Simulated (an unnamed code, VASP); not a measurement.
**Si: VASP beside the unnamed code**

```xyz
2
Lattice="0.0000 2.7007 2.7007 2.7007 0.0000 2.7007 2.7007 2.7007 0.0000" Properties=species:S:1:pos:R:3 pbc="T T T"
Si    0.0000    0.0000    0.0000
Si    1.3504    1.3504    1.3504
```

Alike in both runs: functional LDA; k mesh 10 × 10 × 10; occupations gaussian, width 0.02 eV; no spin polarisation.

The unnamed code relaxed the structure, and its values are those at the end. VASP's run is a single point on that final structure, the one shown.

|  | VASP | unnamed code |
| --- | --- | --- |
| version | VASP 6.6.1 | unnamed code |
| potentials or method | VASP PAW LDA potentials, release 64 (Si), cutoff 500 eV | scalar-relativistic, plane waves, PAW |
| valence electrons in the cell | 8 | 8 |

|  | VASP | unnamed code | unnamed code less VASP |
| --- | --- | --- | --- |
| gap on the k mesh at the Fermi level (eV) | 0.45 | 0.45 | +0.003 |
| least direct gap on the mesh (eV) | 2.53 | 2.53 | +0.002 |
| pressure (GPa) | 0.1 | 0.0 | -0.06 |

The unnamed code warns that its potentials were made for another functional, while VASP's fit it. LDA's correlation is that of Perdew and Zunger in VASP and of Perdew and Wang (1992) in the unnamed code.

How long it took:

|  | VASP | unnamed code |
| --- | --- | --- |
| wall time | not given | 0.81 s |
| run on | 1 core | 4 threads |
| processor | Intel Xeon Platinum 8375C (Ice Lake) | Intel Xeon 6975P-C (Granite Rapids) |
| launch command | `mpirun -np 1 vasp_std > vasp.out` | `dft run input.yaml --threads 4 --pin off --max-ram 10240MiB --backend cpu --events-out ev --progress --plain --runs-dir out` |

Each time is that of a single run on a shared host, so it is rough. The unnamed code's time covers its whole relaxation, of 4 steps. The unnamed code was a development build.
